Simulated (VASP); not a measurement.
# RuS2 (Pa-3) in VASP: electric field gradients with PBE

Aim: the electric field gradients of RuS2 with PBE.

Program: VASP 6.6.1. These are calculated values, not measurements. Logs are shortened: lines on timing, memory, paths and dates and some standing lists are left out, and cuts for length are marked.

**1. The cell of the first run**

It takes space group Pa-3 (No. 205, cubic). The conventional cell has a = 5.570 Å, b = 5.570 Å, c = 5.570 Å, α = 90.00°, β = 90.00°, γ = 90.00°. Ru (site symmetry -3) has 6 S at 2.31 Å within 3.1 Å. S (site symmetry 3) has 3 Ru at 2.31 Å and 7 S at 2.41 to 3.11 Å within 3.2 Å.

**2. Electric field gradients, PBE, collinear spin, ferromagnetic start**

INCAR reads:

```
SYSTEM = RuS2
PREC = Accurate ; ENCUT = 520
EDIFF = 1E-8 ; ISMEAR = -1
SIGMA = 0.02 ; LREAL = .False.
LASPH = .True. ; NELM = 150
ALGO = Normal ; ISIF = 2
LWAVE = .False. ; LCHARG = .False.
ISPIN = 2 ; MAGMOM = 2 2 2 2 0 0 0 0 0 0 0 0
LORBIT = 11 ; LMAXMIX = 4
GGA = PE ; LEFG = .True.
NBANDS = 68
```

KPOINTS reads:

```
Automatic mesh
0
Gamma
  5 5 5
  0 0 0
```

POSCAR reads:

```
RuS2
1.0
    5.5700000000      0.0000000000      0.0000000000
    0.0000000000      5.5700000000      0.0000000000
    0.0000000000      0.0000000000      5.5700000000
Ru S
4 8
Direct
    0.0000000000      0.0000000000      0.0000000000
    0.5000000000      0.0000000000      0.5000000000
    0.5000000000      0.5000000000      0.0000000000
    0.0000000000      0.5000000000      0.5000000000
    0.6250000000      0.6250000000      0.6250000000
    0.8750000000      0.3750000000      0.1250000000
    0.1250000000      0.8750000000      0.3750000000
    0.3750000000      0.1250000000      0.8750000000
    0.3750000000      0.3750000000      0.3750000000
    0.1250000000      0.6250000000      0.8750000000
    0.8750000000      0.1250000000      0.6250000000
    0.6250000000      0.8750000000      0.1250000000
```

Potentials or basis: VASP PAW PBE potentials, release 64 (Ru_pv, S).

Launch:

```
$ cat potpaw_PBE.64/Ru_pv/POTCAR potpaw_PBE.64/S/POTCAR > POTCAR
$ mpirun -np 1 vasp_std > vasp.out
```

OUTCAR:

```text
SYSTEM = RuS2
   PREC = Accurate
   ENCUT = 520
   EDIFF = 1E-8
   ISMEAR = -1
   LREAL = .False.
   LASPH = .True.
   NELM = 150
   ISIF = 2
   ISPIN = 2
   LORBIT = 11
   GGA = PE

 ion  position               nearest neighbor table
   1  0.000  0.000  0.000-   6 2.31   7 2.31   8 2.31  10 2.31  11 2.31  12 2.31
   2  0.500  0.000  0.500-   5 2.31   7 2.31   8 2.31   9 2.31  11 2.31  12 2.31
   3  0.500  0.500  0.000-   5 2.31   6 2.31   8 2.31   9 2.31  10 2.31  12 2.31
   4  0.000  0.500  0.500-   5 2.31   6 2.31   7 2.31   9 2.31  10 2.31  11 2.31
   5  0.625  0.625  0.625-   2 2.31   3 2.31   4 2.31   9 2.41
   6  0.875  0.375  0.125-   1 2.31   3 2.31   4 2.31  10 2.41
   7  0.125  0.875  0.375-   1 2.31   2 2.31   4 2.31  11 2.41
   8  0.375  0.125  0.875-   1 2.31   2 2.31   3 2.31  12 2.41
   9  0.375  0.375  0.375-   2 2.31   3 2.31   4 2.31   5 2.41
  10  0.125  0.625  0.875-   1 2.31   3 2.31   4 2.31   6 2.41
  11  0.875  0.125  0.625-   1 2.31   2 2.31   4 2.31   7 2.41
  12  0.625  0.875  0.125-   1 2.31   2 2.31   3 2.31   8 2.41

  LATTYP: Found a simple cubic cell.
 ALAT       =     5.5700000000

  Lattice vectors:

 A1 = (   5.5700000000,   0.0000000000,   0.0000000000)
 A2 = (   0.0000000000,   5.5700000000,   0.0000000000)
 A3 = (   0.0000000000,   0.0000000000,   5.5700000000)

Analysis of symmetry for initial positions (statically):
=====================================================================
 Subroutine PRICEL returns:
 Original cell was already a primitive cell.

 Routine SETGRP: Setting up the symmetry group for a
 simple cubic supercell.

 Subroutine GETGRP returns: Found 24 space group operations
 (whereof  6 operations were pure point group operations)
 out of a pool of 48 trial point group operations.

The static configuration has the point symmetry S_6 .
 The point group associated with its full space group is T_h .

Analysis of symmetry for dynamics (positions and initial velocities):
=====================================================================
 Subroutine PRICEL returns:
 Original cell was already a primitive cell.

 Routine SETGRP: Setting up the symmetry group for a
 simple cubic supercell.

 Subroutine GETGRP returns: Found 24 space group operations
 (whereof  6 operations were pure point group operations)
 out of a pool of 48 trial point group operations.

The dynamic configuration has the point symmetry S_6 .
 The point group associated with its full space group is T_h .

Analysis of structural, dynamic, and magnetic symmetry:
=====================================================================
 Subroutine PRICEL returns:
 Original cell was already a primitive cell.

 Routine SETGRP: Setting up the symmetry group for a
 simple cubic supercell.

 Subroutine GETGRP returns: Found 24 space group operations
 (whereof  6 operations were pure point group operations)
 out of a pool of 48 trial point group operations.

The overall configuration has the point symmetry S_6 .
 The point group associated with its full space group is T_h .

 Subroutine INISYM returns: Found 24 space group operations
 (whereof  6 operations are pure point group operations),
 and found     1 'primitive' translations

----------------------------------------------------------------------------------------

                                     Primitive cell

  volume of cell :     172.8087

  direct lattice vectors                    reciprocal lattice vectors
     5.570000000  0.000000000  0.000000000     0.179533214  0.000000000  0.000000000
     0.000000000  5.570000000  0.000000000     0.000000000  0.179533214  0.000000000
     0.000000000  0.000000000  5.570000000     0.000000000  0.000000000  0.179533214

  length of vectors
[... 889 lines left out ...]
      1     -32.9406      1.00000
      2     -32.9406      1.00000
      3     -32.9406      1.00000
      4     -32.9291      1.00000
      5     -32.9291      1.00000
      6     -32.9254      1.00000
[... 726 lines left out ...]
     63      13.4882      0.00000
     64      13.4882      0.00000
 [bands above 64 left out]

------------------------ aborting loop because EDIFF is reached ----------------------------------------

  FORCE on cell =-STRESS in cart. coord.  units (eV):
  Direction    XX          YY          ZZ          XY          YZ          ZX
  --------------------------------------------------------------------------------------
  -------------------------------------------------------------------------------------
  Total       10.5581246     10.5581246     10.5581246      0.0000000     -0.0000000     -0.0000000
  in kB       97.8885236     97.8885236     97.8885236      0.0000000     -0.0000000     -0.0000000
  external PRESSURE =      97.8885236 kB  Pullay stress =       0.0000000 kB

 VOLUME and BASIS-vectors are now :
 -----------------------------------------------------------------------------
  energy-cutoff  :      520.00
  volume of cell :      172.81
      direct lattice vectors                 reciprocal lattice vectors
     5.570000000  0.000000000  0.000000000     0.179533214  0.000000000  0.000000000
     0.000000000  5.570000000  0.000000000     0.000000000  0.179533214  0.000000000
     0.000000000  0.000000000  5.570000000     0.000000000  0.000000000  0.179533214

 POSITION                                       TOTAL-FORCE (eV/Angst)
 -----------------------------------------------------------------------------------
      0.00000      0.00000      0.00000         0.000000      0.000000      0.000000
      2.78500      0.00000      2.78500         0.000000      0.000000      0.000000
      2.78500      2.78500      0.00000         0.000000      0.000000      0.000000
      0.00000      2.78500      2.78500         0.000000      0.000000      0.000000
      3.48125      3.48125      3.48125        -0.700770     -0.700770     -0.700770
      4.87375      2.08875      0.69625         0.700770      0.700770     -0.700770
      0.69625      4.87375      2.08875        -0.700770      0.700770      0.700770
      2.08875      0.69625      4.87375         0.700770     -0.700770      0.700770
      2.08875      2.08875      2.08875         0.700770      0.700770      0.700770
      0.69625      3.48125      4.87375        -0.700770     -0.700770      0.700770
      4.87375      0.69625      3.48125         0.700770     -0.700770     -0.700770
      3.48125      4.87375      0.69625        -0.700770      0.700770     -0.700770
 -----------------------------------------------------------------------------------
    total drift:                                0.000000     -0.000000     -0.000000

  FREE ENERGIE OF THE ION-ELECTRON SYSTEM (eV)
  ---------------------------------------------------
  free  energy   TOTEN  =       -75.7739338483 eV

  energy  without entropy=      -75.7730022618  energy(sigma->0) =      -75.77346806

 Electric field gradients (V/A^2)
---------------------------------------------------------------------
 ion       V_xx      V_yy      V_zz      V_xy      V_xz      V_yz
---------------------------------------------------------------------
   1      -0.000     0.000    -0.000   -21.302   -21.302   -21.302
   2       0.000     0.000    -0.000   -21.302    21.302    21.302
   3       0.000     0.000    -0.000    21.302    21.302   -21.302
   4       0.000     0.000    -0.000    21.302   -21.302    21.302
   5       0.000     0.000    -0.000    59.170    59.170    59.170
   6       0.000     0.000    -0.000    59.170   -59.170   -59.170
   7       0.000     0.000    -0.000   -59.170   -59.170    59.170
   8       0.000     0.000    -0.000   -59.170    59.170   -59.170
   9       0.000     0.000    -0.000    59.170    59.170    59.170
  10       0.000     0.000    -0.000    59.170   -59.170   -59.170
  11       0.000     0.000    -0.000   -59.170   -59.170    59.170
  12       0.000     0.000    -0.000   -59.170    59.170   -59.170
---------------------------------------------------------------------

 Electric field gradients after diagonalization (V/A^2)
 (convention: |V_zz| > |V_xx| > |V_yy|)
----------------------------------------------------------------------
 ion       V_xx      V_yy      V_zz     asymmetry (V_yy - V_xx)/ V_zz
----------------------------------------------------------------------
   1      21.302    21.302   -42.605       0.000
   2      21.302    21.302   -42.605       0.000
   3      21.302    21.302   -42.605       0.000
   4      21.302    21.302   -42.605       0.000
   5     -59.170   -59.170   118.340       0.000
   6     -59.170   -59.170   118.340       0.000
   7     -59.170   -59.170   118.340       0.000
   8     -59.170   -59.170   118.340       0.000
   9     -59.170   -59.170   118.340       0.000
  10     -59.170   -59.170   118.340       0.000
  11     -59.170   -59.170   118.340       0.000
  12     -59.170   -59.170   118.340       0.000
----------------------------------------------------------------------

           NMR quadrupolar parameters

 Cq : quadrupolar parameter    Cq=e*Q*V_zz/h
 eta: asymmetry parameters     (V_yy - V_xx)/ V_zz
 Q  : nuclear electric quadrupole moment in mb (millibarn)
----------------------------------------------------------------------
 ion       Cq(MHz)       eta       Q (mb)
----------------------------------------------------------------------
   1      -0.103       0.000       1.000
   2      -0.103       0.000       1.000
   3      -0.103       0.000       1.000
   4      -0.103       0.000       1.000
   5       0.286       0.000       1.000
   6       0.286       0.000       1.000
   7       0.286       0.000       1.000
   8       0.286       0.000       1.000
   9       0.286       0.000       1.000
  10       0.286       0.000       1.000
  11       0.286       0.000       1.000
  12       0.286       0.000       1.000
----------------------------------------------------------------------

 total charge

# of ion       s       p       d       tot
------------------------------------------
    1        0.357   6.356   6.148  12.862
    2        0.357   6.356   6.148  12.862
    3        0.357   6.356   6.148  12.862
    4        0.357   6.356   6.148  12.862
    5        1.348   2.301   0.000   3.649
    6        1.348   2.301   0.000   3.649
    7        1.348   2.301   0.000   3.649
    8        1.348   2.301   0.000   3.649
    9        1.348   2.301   0.000   3.649
   10        1.348   2.301   0.000   3.649
   11        1.348   2.301   0.000   3.649
   12        1.348   2.301   0.000   3.649
--------------------------------------------------
tot         12.212  43.833  24.594  80.638

 magnetization (x)

# of ion       s       p       d       tot
------------------------------------------
    1        0.000   0.000   0.000   0.000
    2        0.000   0.000   0.000   0.000
    3        0.000   0.000   0.000   0.000
    4        0.000   0.000   0.000   0.000
    5       -0.000  -0.000   0.000  -0.000
    6       -0.000  -0.000   0.000  -0.000
    7       -0.000  -0.000   0.000  -0.000
    8       -0.000  -0.000   0.000  -0.000
    9       -0.000  -0.000   0.000  -0.000
   10       -0.000  -0.000   0.000  -0.000
   11       -0.000  -0.000   0.000  -0.000
   12       -0.000  -0.000   0.000  -0.000
--------------------------------------------------
tot          0.000  -0.000   0.000   0.000
```

Run time: 8.2 min. Hardware: 1 thread of Intel Xeon 8481C, shared host; peak memory 0.4 GiB.

What came out:

| Property | Result |
| --- | --- |
| Free energy | -75.7739 eV |
| Pressure | 9.8 GPa |
| Band gap on the k mesh | zero (filled and empty bands overlap) |
| Net moment | 0.00 μB per cell |
| Largest electric field gradient by atom | Ru -42.6; S +118.3 V/Å² |
| Valence electrons inside the program's atomic spheres | Ru 12.86; S 3.65 |

Electric field gradients, principal values (V/Å²):
| atom | least | middle | greatest (by size) |
| --- | --- | --- | --- |
| 1 Ru | 21.302 | 21.302 | -42.605 |
| 2 Ru | 21.302 | 21.302 | -42.605 |
| 3 Ru | 21.302 | 21.302 | -42.605 |
| 4 Ru | 21.302 | 21.302 | -42.605 |
| 5 S | -59.170 | -59.170 | 118.340 |
| 6 S | -59.170 | -59.170 | 118.340 |
| 7 S | -59.170 | -59.170 | 118.340 |
| 8 S | -59.170 | -59.170 | 118.340 |
| 9 S | -59.170 | -59.170 | 118.340 |
| 10 S | -59.170 | -59.170 | 118.340 |
| 11 S | -59.170 | -59.170 | 118.340 |
| 12 S | -59.170 | -59.170 | 118.340 |

Caveat: the cell stands under pressure; without QUAD_EFG the Cq values of the log hold for a quadrupole moment of 1 mb, not for the nuclei.
